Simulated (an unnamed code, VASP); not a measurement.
One calculation of NbFeSn, two programs

The input INCAR:

```
SYSTEM = NbFeSn
PREC = Accurate ; ENCUT = 520
EDIFF = 1E-6 ; ISMEAR = -1
SIGMA = 0.1 ; LREAL = .False.
LASPH = .True. ; NELM = 100
ALGO = Normal ; ISIF = 2
LWAVE = .False. ; LCHARG = .False.
GGA = PE ; NBANDS = 62
```

File KPOINTS:

```
regular mesh
0
Gamma
  6 6 9
  0 0 0
```

POSCAR

```
NbFeSn
1.0
    6.7770620000      0.0000000000      0.0000000000
   -3.3885310000      5.8691120000      0.0000000000
    0.0000000000      0.0000000000      3.7626160000
Nb Fe Sn
3 3 3
Direct
    0.5820000000      0.0000000000      0.5000000000
    0.4180000000      0.4180000000      0.5000000000
    0.0000000000      0.5820000000      0.5000000000
    0.2520000000      0.0000000000      0.0000000000
    0.7480000000      0.7480000000      0.0000000000
    0.0000000000      0.2520000000      0.0000000000
    0.3333000000      0.6667000000      0.0000000000
    0.6667000000      0.3333000000      0.0000000000
    0.0000000000      0.0000000000      0.5000000000
```

Input for the unnamed code:

```yaml
crystal:
  lattice:
    - [6.777062, 0.0, 0.0]
    - [-3.388531, 5.869112, 0.0]
    - [0.0, 0.0, 3.762616]
  atoms:
    - { symbol: Nb, position: [0.582, 0.0, 0.5] }
    - { symbol: Nb, position: [0.418, 0.418, 0.5] }
    - { symbol: Nb, position: [0.0, 0.582, 0.5] }
    - { symbol: Fe, position: [0.252, 0.0, 0.0] }
    - { symbol: Fe, position: [0.748, 0.748, 0.0] }
    - { symbol: Fe, position: [0.0, 0.252, 0.0] }
    - { symbol: Sn, position: [0.3333, 0.6667, 0.0] }
    - { symbol: Sn, position: [0.6667, 0.3333, 0.0] }
    - { symbol: Sn, position: [0.0, 0.0, 0.5] }
  symmetry: { tolerance: 0.0003 }
kpoints:
  mp_grid: { grid: [6, 6, 9], shift: [0, 0, 0] }
magnetization:
  spin_polarized: false
scf:
  occupations: { method: fermi_dirac }
  lower_state_search: "off"
  max_iter: 200
hamiltonian:
  pseudopotentials: { kind: paw }
  xc: pbe
basis:
  ecutwfc: 420
  fft_grid_basis: typed
output:
  forces: true
  stress: true
  eigenvalues: true
  bader: true
  populations: true
  elf: true
  write_potential: true
  volumetric_format: npy
  dos:
    e_range: [-12, 8]
    de: 0.05
    projected: { site_lists: { Fe: [Fe], Nb: [Nb], Sn: [Sn] } }
checkpoint:
  read: saved_state
```

Alike in both runs: task single point; functional PBE; k mesh 6 × 6 × 9; no spin polarisation.

|  | VASP | unnamed code |
| --- | --- | --- |
| version | VASP 6.6.1 | unnamed code |
| potentials or method | VASP PAW PBE potentials, release 64 (Nb_sv, Fe, Sn_d) | PAW plane waves |
| plane-wave cutoff (eV) | 520 | 420 |
| occupations | fermi-dirac, width 0.1 eV | fermi-dirac |
| valence electrons in the cell | 105 | 129 |

The unnamed code gave:

```
pressure (GPa)                                                : 3.1
traceless stress, the component that is largest in VASP (GPa) : 3.92
rms of the force components (eV/Å)                            : 0.055
```

Problem. What did VASP give for the same quantities?

Solution. Pressure (GPa): 3.0; traceless stress, the component that is largest in VASP (GPa): 3.82; rms of the force components (eV/Å): 0.049.

Atom by atom the forces differ by 0.006 eV/Å (rms over components). VASP's potentials hold 105 valence electrons a cell and the unnamed code's 129, so a difference there can come from the potentials and not from the codes. The unnamed code's warnings: structure snapped to symmetry.
